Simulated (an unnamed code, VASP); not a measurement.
Sr in VASP and in the unnamed code

The input INCAR:

```
SYSTEM = Sr
ALGO = Fast ; EDIFF = 1E-6
ENCUT = 520 ; GGA = PE
ISIF = 2 ; ISMEAR = 0
LASPH = .TRUE. ; LCHARG = .TRUE.
LELF = .TRUE. ; LREAL = .FALSE.
LVHAR = .TRUE. ; LWAVE = .FALSE.
NBANDS = 11 ; NELM = 60
PREC = Accurate ; SIGMA = 0.15
```

Contents of KPOINTS:

```
k-points
0
G
  14 14 14
  0 0 0
```

Contents of POSCAR:

```
Sr
1.0
    0.0000000000      3.2857380000      3.2857380000
    3.2857380000      0.0000000000      3.2857380000
    3.2857380000      3.2857380000      0.0000000000
Sr
1
Direct
    0.0000000000      0.0000000000      0.0000000000
```

Input for the unnamed code:

```yaml
crystal:
  lattice:
    - [0.0, 3.285738, 3.285738]
    - [3.285738, 0.0, 3.285738]
    - [3.285738, 3.285738, 0.0]
  atoms:
    - { symbol: Sr, position: [0.0, 0.0, 0.0] }
basis:
  ecutwfc: 420
kpoints:
  mp_grid: { grid: [14, 14, 14] }
hamiltonian:
  xc: pbe
scf:
  occupations: { method: gaussian, width: 0.15 }
output:
  forces: true
  stress: true
  eigenvalues: true
```

Change from the starting cell: strain +0.080 along x and y, +0.080 along z, atoms carried along.

Alike in both runs: task single point; functional PBE; k mesh 14 × 14 × 14; occupations gaussian, width 0.15 eV; no spin polarisation.

|  | VASP | unnamed code |
| --- | --- | --- |
| version | VASP 6.6.1 | unnamed code |
| potentials or method | VASP PAW PBE potentials, release 64 (Sr_sv) | scalar-relativistic, plane waves, PAW |
| plane-wave cutoff (eV) | 520 | 420 |
| valence electrons in the cell | 10 | 10 |

```tsv
	VASP	unnamed code	unnamed code less VASP
gap on the k mesh at the Fermi level (eV)	none	none	-
pressure (GPa)	-2.0	-2.0	0.00
```

A gap of «none» marks a metal or a gap that the smearing closes.
